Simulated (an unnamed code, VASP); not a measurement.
## One calculation of SiRu, two programs

```xyz
2
Lattice="3.1222 0.0000 0.0000 0.0000 3.1222 0.0000 0.0000 0.0000 3.1222" Properties=species:S:1:pos:R:3 pbc="T T T"
Si    1.5611    1.5611    1.5611
Ru    0.0000    0.0000    0.0000
```

Alike in both runs: task single point; functional r2SCAN; k mesh 6 × 6 × 6; occupations gaussian, width 0.1 eV; no spin polarisation.

```csv
,VASP,unnamed code
version,VASP 6.6.1,unnamed code
potentials or method,"VASP PAW PBE potentials, release 64 (Si, Ru_pv), cutoff 550 eV","scalar-relativistic, plane waves, PAW"
valence electrons in the cell,18,20
```

```csv
,VASP,unnamed code,unnamed code less VASP
gap on the k mesh at the Fermi level (eV),none,none,-
pressure (GPa),-33.9,-34.1,-0.22
```

VASP's potentials were made for PBE, not for r2SCAN. A gap of «none» marks a metal or a gap that the smearing closes. Both programs put the cell under strong tension, so it lies far from rest at this level. The functional is the same, so the differences come from potentials, cutoffs and numerics. VASP's potentials hold 18 valence electrons a cell and the unnamed code's 20, so a difference there can come from the potentials and not from the codes.

Noted on VASP's run: the cell as given lies far from equilibrium.

Time and hardware:

- unnamed code: 3.7 s of wall time on 1 thread (processor not recorded), started by `dft run input.yaml --threads 1 --pin off --max-ram 2560MiB --backend cpu --events-out ev --progress --plain --runs-dir out`.

Each time is that of a single run on a shared host, so it is rough. A time includes anything else that the run computed. The unnamed code was a development build. These times show the scale of the cost.
